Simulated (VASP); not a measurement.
# ZnO (P6_3mc) in VASP: notebook, part 2 of 2

VASP 6.6.1. Earlier steps stand in the parts before.

## Step 3: Relaxation of shape and atoms at fixed volume, r2SCAN (12.16 Å³/atom)

This run uses another cell than the first one, of 12.16 Å³/atom.

Input file POSCAR:

```
ZnO
1.0
    3.2672318303      0.0000000000      0.0000000000
   -1.6336159151      2.8295057651      0.0000000000
    0.0000000000      0.0000000000      5.2630029643
Zn O
2 2
Direct
    0.3333333333      0.6666666667      0.4996921305
    0.6666666667      0.3333333333     -0.0003078695
    0.6666666667      0.3333333333      0.3793178695
    0.3333333333      0.6666666667      0.8793178695
```

Input file INCAR.step1:

```
ALGO = Normal ; EDIFF = 1E-4
ENCUT = 600 ; GGA = PE
ISMEAR = 0 ; LASPH = T
LCHARG = F ; LREAL = F
LWAVE = T ; NELM = 80
PREC = Accurate ; SIGMA = 0.02
```

Input file INCAR.step2:

```
ALGO = Normal ; EDIFF = 1E-6
EDIFFG = -0.01 ; ENCUT = 600
IBRION = 2 ; ISIF = 4
ISMEAR = 0 ; ISTART = 1
LASPH = T ; LCHARG = F
LMIXTAU = T ; LREAL = F
LWAVE = F ; METAGGA = R2SCAN
NELM = 80 ; NSW = 50
PREC = Accurate ; SIGMA = 0.02
```

Input file KPOINTS:

```
k-points
0
Gamma
  12 12 6
```

Potentials or basis: VASP PAW PBE potentials, release 64 (Zn, O).

On the command line:

```
$ cat potpaw_PBE.64/Zn/POTCAR potpaw_PBE.64/O/POTCAR > POTCAR
$ cp INCAR.step1 INCAR
$ mpirun -np 1 vasp_std > vasp.out
$ cp INCAR.step2 INCAR
$ mpirun -np 1 vasp_std > vasp.out
```

OUTCAR:

```text
EDIFF = 1E-6
   EDIFFG = -0.01
   ENCUT = 600
   IBRION = 2
   ISIF = 4
   ISMEAR = 0
   ISTART = 1
   LASPH = T
   LREAL = F
   METAGGA = R2SCAN
   NELM = 80
   NSW = 50
   PREC = Accurate

 ion  position               nearest neighbor table
   1  0.333  0.667  0.500-   3 1.99   3 1.99   3 1.99   4 2.00
   2  0.667  0.333  1.000-   4 1.99   4 1.99   4 1.99   3 2.00
   3  0.667  0.333  0.379-   1 1.99   1 1.99   1 1.99   2 2.00
   4  0.333  0.667  0.879-   2 1.99   2 1.99   2 1.99   1 2.00

  LATTYP: Found a hexagonal cell.
 ALAT       =     3.2672318303
 C/A-ratio  =     1.6108446653

  Lattice vectors:

 A1 = (   3.2672318303,   0.0000000000,   0.0000000000)
 A2 = (  -1.6336159151,   2.8295057651,   0.0000000000)
 A3 = (   0.0000000000,   0.0000000000,   5.2630029643)

Analysis of symmetry for initial positions (statically):
=====================================================================
 Subroutine PRICEL returns:
 Original cell was already a primitive cell.

 Routine SETGRP: Setting up the symmetry group for a
 hexagonal supercell.

 Subroutine GETGRP returns: Found 12 space group operations
 (whereof  6 operations were pure point group operations)
 out of a pool of 24 trial point group operations.

The static configuration has the point symmetry C_3v.
 The point group associated with its full space group is C_6v.

Analysis of symmetry for dynamics (positions and initial velocities):
=====================================================================
 Subroutine PRICEL returns:
 Original cell was already a primitive cell.

 Routine SETGRP: Setting up the symmetry group for a
 hexagonal supercell.

 Subroutine GETGRP returns: Found 12 space group operations
 (whereof  6 operations were pure point group operations)
 out of a pool of 24 trial point group operations.

The dynamic configuration has the point symmetry C_3v.
 The point group associated with its full space group is C_6v.

 Subroutine INISYM returns: Found 12 space group operations
 (whereof  6 operations are pure point group operations),
 and found     1 'primitive' translations

----------------------------------------------------------------------------------------

                                     Primitive cell

  volume of cell :      48.6546

  direct lattice vectors                    reciprocal lattice vectors
     3.267231830  0.000000000  0.000000000     0.306069496  0.176709306  0.000000000
    -1.633615915  2.829505765  0.000000000     0.000000000  0.353418612  0.000000000
     0.000000000  0.000000000  5.263002964     0.000000000  0.000000000  0.190005593

  length of vectors
     3.267231830  3.267231830  5.263002964     0.353418612  0.353418612  0.190005593

  position of ions in fractional coordinates (direct lattice)
     0.333333333  0.666666667  0.499692131
[... 115 lines left out ...]
 Gauss-broadening in eV      SIGMA  =   0.02
  energy-cutoff  :      600.00
  volume of cell :       48.65
 maximum number of plane-waves:      1657
 NGX is ok and might be reduce to    28

--------------------------------------- Ionic step        1  -------------------------------------------

 number of electron      36.0000015 magnetization

 Free energy of the ion-electron system (eV)
  ---------------------------------------------------
  ext. energy  EPLUGINS =         0.00000000
  ---------------------------------------------------
  free energy    TOTEN  =       -36.31247145 eV

  energy without entropy =      -36.31247145  energy(sigma->0) =      -36.31247145

------------------------ aborting loop because EDIFF is reached ----------------------------------------

  FORCE on cell =-STRESS in cart. coord.  units (eV):
  Direction    XX          YY          ZZ          XY          YZ          ZX
  --------------------------------------------------------------------------------------
  -------------------------------------------------------------------------------------
  Total       -1.0518518     -1.0518518     -1.0661551     -0.0000000      0.0000000      0.0000000
  in kB      -34.6370580    -34.6370580    -35.1080596     -0.0000000      0.0000000      0.0000000
  external PRESSURE =     -34.7940585 kB  Pullay stress =       0.0000000 kB

 VOLUME and BASIS-vectors are now :
 -----------------------------------------------------------------------------
  energy-cutoff  :      600.00
  volume of cell :       48.65
      direct lattice vectors                 reciprocal lattice vectors
     3.267231830  0.000000000  0.000000000     0.306069496  0.176709306  0.000000000
    -1.633615915  2.829505765  0.000000000     0.000000000  0.353418612  0.000000000
     0.000000000  0.000000000  5.263002964     0.000000000  0.000000000  0.190005593

 POSITION                                       TOTAL-FORCE (eV/Angst)
 -----------------------------------------------------------------------------------
     -0.00000      1.88634      2.62988        -0.000000     -0.000000      0.014027
      1.63362      0.94317      5.26138         0.000000      0.000000      0.014027
      1.63362      0.94317      1.99635        -0.000000     -0.000000     -0.014027
     -0.00000      1.88634      4.62785        -0.000000     -0.000000     -0.014027
 -----------------------------------------------------------------------------------
    total drift:                                0.000000      0.000001      0.087260

  FREE ENERGIE OF THE ION-ELECTRON SYSTEM (eV)
  ---------------------------------------------------
  free  energy   TOTEN  =       -36.3124714483 eV

  energy  without entropy=      -36.3124714483  energy(sigma->0) =      -36.31247145

--------------------------------------- Ionic step        2  -------------------------------------------

 number of electron      36.0000015 magnetization

 Free energy of the ion-electron system (eV)
  ---------------------------------------------------
  ext. energy  EPLUGINS =         0.00000000
  ---------------------------------------------------
  free energy    TOTEN  =       -36.31249654 eV

  energy without entropy =      -36.31249654  energy(sigma->0) =      -36.31249654

 E-fermi :   0.7550     XC(G=0): -11.5344

 val. band max:        0.6473338069   @ k =   0.0000   0.0000   0.0000
 cond. band min:       1.8372929198   @ k =   0.0000   0.0000   0.0000
 fundamental gap:      1.1899591129
 Fermi energy:         0.7550463216

 k-point     1 :       0.0000    0.0000    0.0000
  band No.  band energies     occupation
      1     -18.2552      2.00000
      2     -17.6017      2.00000
      3      -5.0628      2.00000
      4      -5.0627      2.00000
      5      -5.0167      2.00000
      6      -4.8718      2.00000
[... 589 lines left out ...]
     21       9.5121      0.00000
     22      10.0745      0.00000

 [... further k-points ...]

------------------------ aborting loop because EDIFF is reached ----------------------------------------

  FORCE on cell =-STRESS in cart. coord.  units (eV):
  Direction    XX          YY          ZZ          XY          YZ          ZX
  --------------------------------------------------------------------------------------
  -------------------------------------------------------------------------------------
  Total       -1.0686946     -1.0686946     -1.0377373     -0.0000000     -0.0000000      0.0000000
  in kB      -35.1916833    -35.1916833    -34.1722730     -0.0000000     -0.0000000      0.0000000
  external PRESSURE =     -34.8518799 kB  Pullay stress =       0.0000000 kB

 VOLUME and BASIS-vectors are now :
 -----------------------------------------------------------------------------
  energy-cutoff  :      600.00
  volume of cell :       48.65
      direct lattice vectors                 reciprocal lattice vectors
     3.267419715 -0.000000000  0.000000000     0.306051896  0.176699145  0.000000000
    -1.633709857  2.829668478  0.000000000     0.000000000  0.353398290  0.000000000
     0.000000000  0.000000000  5.262397711     0.000000000  0.000000000  0.190027447

 POSITION                                       TOTAL-FORCE (eV/Angst)
 -----------------------------------------------------------------------------------
     -0.00000      1.88645      2.63026         0.000000      0.000000      0.004643
      1.63371      0.94322      5.26145        -0.000000     -0.000000      0.004643
      1.63371      0.94322      1.99544         0.000000      0.000000     -0.004643
     -0.00000      1.88645      4.62664         0.000000      0.000000     -0.004643
 -----------------------------------------------------------------------------------
    total drift:                                0.000000      0.000001      0.089800

  FREE ENERGIE OF THE ION-ELECTRON SYSTEM (eV)
  ---------------------------------------------------
  free  energy   TOTEN  =       -36.3124965375 eV

  energy  without entropy=      -36.3124965375  energy(sigma->0) =      -36.31249654

 reached required accuracy - stopping structural energy minimisation
```

Wall time 9.6 min (1 thread of Intel Xeon 6975P-C (Granite Rapids), shared host); peak memory 0.24 GiB.

What came out:

```yaml
Free_energy: -36.3125 eV
Energy_gained_by_relaxing: 0.0 meV/atom
Ionic_steps: 2
Pressure_after_relaxing: -3.5 GPa
Largest_force_after_relaxing: 0.005 eV/Å
Band_gap_on_the_k_mesh: 1.19 eV
```

Forces in eV/Å, atoms in the order of the input:
```
Zn   0.000  0.000  0.005
Zn   0.000  0.000  0.005
O    0.000  0.000 -0.005
O    0.000  0.000 -0.005
```

Final structure:
```cif
data_structure
_symmetry_space_group_name_H-M 'P 1'
_symmetry_Int_Tables_number 1
_cell_length_a 3.2674
_cell_length_b 3.2674
_cell_length_c 5.2624
_cell_angle_alpha 90.000
_cell_angle_beta 90.000
_cell_angle_gamma 120.000
_cell_volume 48.65
loop_
_atom_site_label
_atom_site_type_symbol
_atom_site_fract_x
_atom_site_fract_y
_atom_site_fract_z
_atom_site_occupancy
Zn1 Zn 0.33333 0.66667 0.49982 1
Zn2 Zn 0.66667 0.33333 0.99982 1
O1 O 0.66667 0.33333 0.37919 1
O2 O 0.33333 0.66667 0.87919 1
```

Caveat: the PAW data sets were made with another functional, which shifts forces and pressure a little.

## Step 4: Relaxation of shape and atoms at fixed volume, r2SCAN (12.52 Å³/atom)

This run uses another cell than the first one, of 12.52 Å³/atom.

Input file POSCAR:

```
ZnO
1.0
    3.2986494483      0.0000000000      0.0000000000
   -1.6493247241      2.8567142204      0.0000000000
    0.0000000000      0.0000000000      5.3136118666
Zn O
2 2
Direct
    0.3333333333      0.6666666667      0.4996921305
    0.6666666667      0.3333333333     -0.0003078695
    0.6666666667      0.3333333333      0.3793178695
    0.3333333333      0.6666666667      0.8793178695
```

Input file INCAR.step1:

```
PREC = Accurate
ENCUT = 600
ISMEAR = 0
SIGMA = 0.02
LREAL = False
LASPH = True
NELM = 60
GGA = PE
ALGO = Normal
EDIFF = 1E-4
LWAVE = True
LCHARG = False
```

Input file INCAR.step2:

```
PREC = Accurate
ENCUT = 600
EDIFF = 1E-6
ISMEAR = 0
SIGMA = 0.02
LREAL = False
LASPH = True
NELM = 60
ALGO = Normal
ISIF = 4
LWAVE = False
LCHARG = False
METAGGA = R2SCAN
LMIXTAU = True
IBRION = 2
NSW = 50
EDIFFG = -0.01
ISTART = 1
```

Input file KPOINTS:

```
Automatic mesh
0
Gamma
  12 12 6
```

Potentials or basis: VASP PAW PBE potentials, release 64 (Zn, O).

On the command line:

```
$ cat potpaw_PBE.64/Zn/POTCAR potpaw_PBE.64/O/POTCAR > POTCAR
$ cp INCAR.step1 INCAR
$ mpirun -np 1 vasp_std > vasp.out
$ cp INCAR.step2 INCAR
$ mpirun -np 1 vasp_std > vasp.out
```

OUTCAR:

```text
PREC = Accurate
   ENCUT = 600
   EDIFF = 1E-6
   ISMEAR = 0
   LREAL = False
   LASPH = True
   NELM = 60
   ISIF = 4
   METAGGA = R2SCAN
   IBRION = 2
   NSW = 50
   EDIFFG = -0.01
   ISTART = 1

 ion  position               nearest neighbor table
   1  0.333  0.667  0.500-   3 2.01   3 2.01   3 2.01   4 2.02
   2  0.667  0.333  1.000-   4 2.01   4 2.01   4 2.01   3 2.02
   3  0.667  0.333  0.379-   1 2.01   1 2.01   1 2.01   2 2.02
   4  0.333  0.667  0.879-   2 2.01   2 2.01   2 2.01   1 2.02

  LATTYP: Found a hexagonal cell.
 ALAT       =     3.2986494483
[... 852 lines left out ...]
  -------------------------------------------------------------------------------------
  Total       -2.2209267     -2.2209267     -2.1976365     -0.0000000      0.0000000      0.0000000
  in kB      -71.0643861    -71.0643861    -70.3191559     -0.0000000      0.0000000      0.0000000
  external PRESSURE =     -70.8159760 kB  Pullay stress =       0.0000000 kB

 VOLUME and BASIS-vectors are now :
 -----------------------------------------------------------------------------
  energy-cutoff  :      600.00
  volume of cell :       50.07
      direct lattice vectors                 reciprocal lattice vectors
     3.298660232 -0.000000000  0.000000000     0.303153380  0.175025686  0.000000000
    -1.649330116  2.856723559  0.000000000     0.000000000  0.350051372  0.000000000
     0.000000000  0.000000000  5.313577126    -0.000000000 -0.000000000  0.188197137

 POSITION                                       TOTAL-FORCE (eV/Angst)
 -----------------------------------------------------------------------------------
     -0.00000      1.90448      2.65585         0.000000     -0.000000      0.003504
      1.64933      0.95224      5.31264        -0.000000      0.000000      0.003504
      1.64933      0.95224      2.01484        -0.000000      0.000000     -0.003504
     -0.00000      1.90448      4.67163         0.000000      0.000000     -0.003504
 -----------------------------------------------------------------------------------
    total drift:                                0.000000      0.000001      0.099922

  FREE ENERGIE OF THE ION-ELECTRON SYSTEM (eV)
  ---------------------------------------------------
  free  energy   TOTEN  =       -36.2672235005 eV

  energy  without entropy=      -36.2672235005  energy(sigma->0) =      -36.26722350

 reached required accuracy - stopping structural energy minimisation
```

OSZICAR.step1:

```text
N       E                     dE             d eps       ncg     rms          rms(c)
DAV:   1     0.304558947778E+03    0.30456E+03   -0.20536E+04  3368   0.257E+03
DAV:   2     0.124814721369E+02   -0.29208E+03   -0.28111E+03  3594   0.467E+02
DAV:   3    -0.204249432850E+02   -0.32906E+02   -0.32611E+02  3974   0.161E+02
DAV:   4    -0.211050528922E+02   -0.68011E+00   -0.67936E+00  3596   0.248E+01
DAV:   5    -0.211103644647E+02   -0.53116E-02   -0.53112E-02  3946   0.211E+00    0.138E+01
DAV:   6    -0.177423941791E+02    0.33680E+01   -0.12234E+01  5848   0.747E+01    0.831E+00
DAV:   7    -0.179018629894E+02   -0.15947E+00   -0.26527E+00  3714   0.198E+01    0.499E+00
DAV:   8    -0.179267832242E+02   -0.24920E-01   -0.85937E-01  5012   0.926E+00    0.181E+00
DAV:   9    -0.178610319372E+02    0.65751E-01   -0.19179E-01  5244   0.798E+00    0.351E-01
DAV:  10    -0.178647637397E+02   -0.37318E-02   -0.58486E-02  3410   0.176E+00    0.149E-01
DAV:  11    -0.178647526529E+02    0.11087E-04   -0.15643E-03  4600   0.513E-01    0.364E-02
DAV:  12    -0.178648044462E+02   -0.51793E-04   -0.12025E-04  2356   0.228E-01
   1 F= -.17864804E+02 E0= -.17864804E+02  d E =-.190823E-29
```

Run time: 7.6 min. Hardware: 1 thread of Intel Xeon 6975P-C (Granite Rapids), shared host; peak memory 0.25 GiB.

What came out:

- Free energy: -36.2672 eV
- Energy gained by relaxing: 0.0 meV/atom
- Ionic steps: 2
- Pressure after relaxing: -7.1 GPa
- Largest force after relaxing: 0.004 eV/Å
- Band gap on the k mesh: 1.14 eV

Forces in eV/Å, atoms in the order of the input:
```
Zn   0.000  0.000  0.004
Zn   0.000  0.000  0.004
O    0.000  0.000 -0.004
O    0.000  0.000 -0.004
```

Final structure:
```
CELL_PARAMETERS angstrom
3.29866 0.00000 0.00000
-1.64933 2.85672 0.00000
0.00000 0.00000 5.31358
ATOMIC_POSITIONS crystal
Zn 0.33333 0.66667 0.49982
Zn 0.66667 0.33333 0.99982
O 0.66667 0.33333 0.37919
O 0.33333 0.66667 0.87919
```

Caveat: the PAW data sets were made with another functional, which shifts forces and pressure a little.

## Step 5: Relaxation of shape and atoms at fixed volume, r2SCAN (12.99 Å³/atom)

This run uses another cell than the first one, of 12.99 Å³/atom.

Input file POSCAR:

```
ZnO
1.0
    3.3396306504      0.0000000000      0.0000000000
   -1.6698153252      2.8922049826      0.0000000000
    0.0000000000      0.0000000000      5.3796262175
Zn O
2 2
Direct
    0.3333333333      0.6666666667      0.4996921305
    0.6666666667      0.3333333333     -0.0003078695
    0.6666666667      0.3333333333      0.3793178695
    0.3333333333      0.6666666667      0.8793178695
```

Input file INCAR.step1:

```
  PREC = Accurate
  ENCUT = 600
  ISMEAR = 0
  SIGMA = 0.02
  LREAL = F
  LASPH = T
  NELM = 60
  GGA = PE
  ALGO = Normal
  EDIFF = 1E-4
  LWAVE = T
  LCHARG = F
```

Input file INCAR.step2:

```
  PREC = Accurate
  ENCUT = 600
  EDIFF = 1E-6
  ISMEAR = 0
  SIGMA = 0.02
  LREAL = F
  LASPH = T
  NELM = 60
  ALGO = Normal
  ISIF = 4
  LWAVE = F
  LCHARG = F
  METAGGA = R2SCAN
  LMIXTAU = T
  IBRION = 2
  NSW = 50
  EDIFFG = -0.01
  ISTART = 1
```

Input file KPOINTS:

```
regular mesh
0
Gamma
  12 12 6
```

On the command line:

```
$ cat potpaw_PBE.64/Zn/POTCAR potpaw_PBE.64/O/POTCAR > POTCAR
$ cp INCAR.step1 INCAR
$ mpirun -np 1 vasp_std > vasp.out
$ cp INCAR.step2 INCAR
$ mpirun -np 1 vasp_std > vasp.out
```

Wall time 6.2 min (1 thread of Intel Xeon 6975P-C (Granite Rapids), shared host); peak memory 0.26 GiB.

Results (log left out):

| Property | Result |
| --- | --- |
| Free energy | -36.1623 eV |
| Pressure after relaxing | -11.1 GPa |
| Band gap on the k mesh | 1.08 eV |

Forces on the atoms (eV/Å):
```
Zn   0.000  0.000  0.002
Zn   0.000  0.000  0.002
O    0.000  0.000 -0.002
O    0.000  0.000 -0.002
```

Stress tensor (GPa, compression positive):
```
-11.14   0.00   0.00
  0.00 -11.14   0.00
  0.00   0.00 -11.00
```

Final structure:
```xyz
4
Lattice="3.3396 0.0000 0.0000 -1.6698 2.8922 0.0000 0.0000 0.0000 5.3796" Properties=species:S:1:pos:R:3 pbc="T T T"
Zn    0.0000    1.9281    2.6882
Zn    1.6698    0.9641    5.3780
O     1.6698    0.9641    2.0406
O     0.0000    1.9281    4.7304
```

Levels at points of the mesh, in eV from the valence-band top:
```
           k point  band 16  band 17  band 18  band 19  band 20  band 21
(0.00, 0.00, 0.00)    -0.06     0.00     0.00     1.08     5.50     8.48
(0.50, 0.00, 0.00)    -2.02    -1.16    -0.75     6.00     7.21     7.94
(0.00, 0.00, 0.50)    -0.35    -0.35    -0.35     3.69     3.69    10.41
(0.50, 0.00, 0.50)    -1.35    -1.24    -1.24     6.06     6.06     8.61
```

Caveat: the relaxation stopped at its first step, so nothing moved; the PAW data sets were made with another functional, which shifts forces and pressure a little.

## Step 6: Summary

| task | cell | gap on the mesh (eV) | pressure (GPa) |
| --- | --- | --- | --- |
| relaxation of cell and atoms | relaxed from a = 3.249, b = 3.249, c = 5.206 Å, angles 90.0, 90.0, 120.0°, 4 atoms, atomic positions A | 1.23 | 0.0 |
| relaxation of shape and atoms at fixed volume | relaxed from a = 3.267, b = 3.267, c = 5.263 Å, angles 90.0, 90.0, 120.0°, 4 atoms, atomic positions B | 1.19 | -3.5 |
| relaxation of shape and atoms at fixed volume | relaxed from a = 3.299, b = 3.299, c = 5.314 Å, angles 90.0, 90.0, 120.0°, 4 atoms, atomic positions B | 1.14 | -7.1 |
| relaxation of shape and atoms at fixed volume | relaxed from a = 3.340, b = 3.340, c = 5.380 Å, angles 90.0, 90.0, 120.0°, 4 atoms, atomic positions B | 1.08 | -11.1 |

Alike in all rows: level r2SCAN; potentials or basis VASP PAW PBE potentials, release 64 (Zn, O); no spin polarisation; k mesh 12 × 12 × 6; cutoff (eV) 600; smearing gaussian 0.02 eV.

Caveats: the PAW data sets were made with another functional, which shifts forces and pressure a little; the relaxation stopped at its first step, so nothing moved (at least some runs).

Absolute energies hang on the potentials; compare differences alone.
